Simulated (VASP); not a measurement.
Wanted: the native input for a VASP 6.6.1 run.

```
Task                   : single point
Functional             : PBE
Potentials or basis    : VASP PAW PBE potentials, release 64 (Ag, Hg, Si, Se)
Cutoff                 : 520 eV
k mesh                 : 6 × 6 × 6
Occupations            : gaussian, width 0.01 eV
Spin                   : no spin polarisation
Dipole correction      : no
Further INCAR settings : ALGO = Normal; EDIFF = 1e-06; NBANDS = 41
```

The structure of SiAg2HgSe4 lies in POSCAR:

```
SiAg2HgSe4
1.0
   -3.0325844075      3.0325844075      5.8081412490
    3.0325844075     -3.0325844075      5.8081412490
    3.0325844075      3.0325844075     -5.8081412490
Ag Hg Si Se
2 1 1 4
Direct
    0.0000000000      0.0000000000      0.0000000000
    0.7500000000      0.2500000000      0.5000000000
    0.2500000000      0.7500000000      0.5000000000
    0.5000000000      0.5000000000      0.0000000000
    0.1597280685      0.6067039652      0.9916350185
    0.3932960348      0.3849310533      0.5530241033
    0.6150689467      0.1680930500      0.0083649815
    0.8319069500      0.8402719315      0.4469758967
```

One way to write it, as run:

INCAR

```
SYSTEM = SiAg2HgSe4
ALGO = Normal
EDIFF = 1E-6
ENCUT = 520
GGA = PE
ISIF = 2
ISMEAR = 0
LASPH = .True.
LCHARG = .False.
LREAL = .False.
LWAVE = .False.
NBANDS = 41
NELM = 60
PREC = Accurate
SIGMA = 0.01
```

KPOINTS

```
k-points
0
Gamma
  6 6 6
  0 0 0
```

Potentials or basis: VASP PAW PBE potentials, release 64 (Ag, Hg, Si, Se).

Run with:

```bash
$ cat potpaw_PBE.64/Ag/POTCAR potpaw_PBE.64/Hg/POTCAR potpaw_PBE.64/Si/POTCAR potpaw_PBE.64/Se/POTCAR > POTCAR
$ mpirun -np 1 vasp_std > vasp.out
```

It gave:

| Item | Value |
| --- | --- |
| Pressure | 0.1 GPa |
| Largest force | 0.021 eV/Å |
| Band gap on the k mesh | 0.26 eV (least direct gap 0.31 eV) |

Caveat: spin-orbit coupling is left out, which moves the levels of the heavy elements.

It took 6.1 min on 1 thread of Intel(R) Xeon(R) Platinum 8559C (Emerald Rapids) (shared host), peak memory 0.57 GiB.
